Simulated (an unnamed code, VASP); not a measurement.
Two plane-wave programs on Ca

INCAR

```
PREC = Accurate
ENCUT = 520
EDIFF = 1E-7
ISMEAR = 0
SIGMA = 0.15
LREAL = F
LASPH = T
NELM = 80
ALGO = Fast
ISIF = 2
LWAVE = F
LCHARG = F
NBANDS = 11
```

The input KPOINTS:

```
Automatic mesh
0
Gamma
  14 14 14
```

Contents of POSCAR:

```
Ca
1.0
    0.0000000000      2.7942000000      2.7942000000
    2.7662580000      0.0000000000      2.7942000000
    2.7662580000      2.7942000000      0.0000000000
Ca
1
Direct
    0.0000000000      0.0000000000      0.0000000000
```

Input for the unnamed code:

```yaml
crystal:
  lattice:
    - [0.0, 2.7942, 2.7942]
    - [2.766258, 0.0, 2.7942]
    - [2.766258, 2.7942, 0.0]
  atoms:
    - { symbol: Ca, position: [0.0, 0.0, 0.0] }
basis:
  ecutwfc: 420
kpoints:
  mp_grid: { grid: [14, 14, 14] }
hamiltonian:
  xc: lda
scf:
  occupations: { method: gaussian, width: 0.15 }
output:
  forces: true
  stress: true
  eigenvalues: true
```

Change from the starting cell: strain -0.0100 x Voigt [1, 0, 0, 0, 0, 0], atoms carried along.

Alike in both runs: task single point; functional LDA; k mesh 14 × 14 × 14; occupations gaussian, width 0.15 eV; no spin polarisation.

|  | VASP | unnamed code |
| --- | --- | --- |
| version | VASP 6.6.1 | unnamed code |
| potentials or method | VASP PAW LDA potentials, release 64 (Ca_sv) | scalar-relativistic, plane waves, PAW |
| plane-wave cutoff (eV) | 520 | 420 |
| valence electrons in the cell | 10 | 10 |

|  | VASP | unnamed code | unnamed code less VASP |
| --- | --- | --- | --- |
| gap on the k mesh at the Fermi level (eV) | none | none | - |
| pressure (GPa) | -2.0 | -2.0 | 0.00 |

LDA's correlation is that of Perdew and Zunger in VASP and of Perdew and Wang (1992) in the unnamed code. A gap of «none» marks a metal or a gap that the smearing closes.

Cost of the runs:

- unnamed code: 4.8 s of wall time on 1 thread (processor not recorded), started by `dft run input.yaml --threads 1 --pin off --max-ram 1228MiB --backend cpu --events-out ev --progress --plain --runs-dir out`.

Each time is that of a single run on a host shared with other jobs, which can slow it. A run may also have computed things that aren't shown. The unnamed code was a development build.
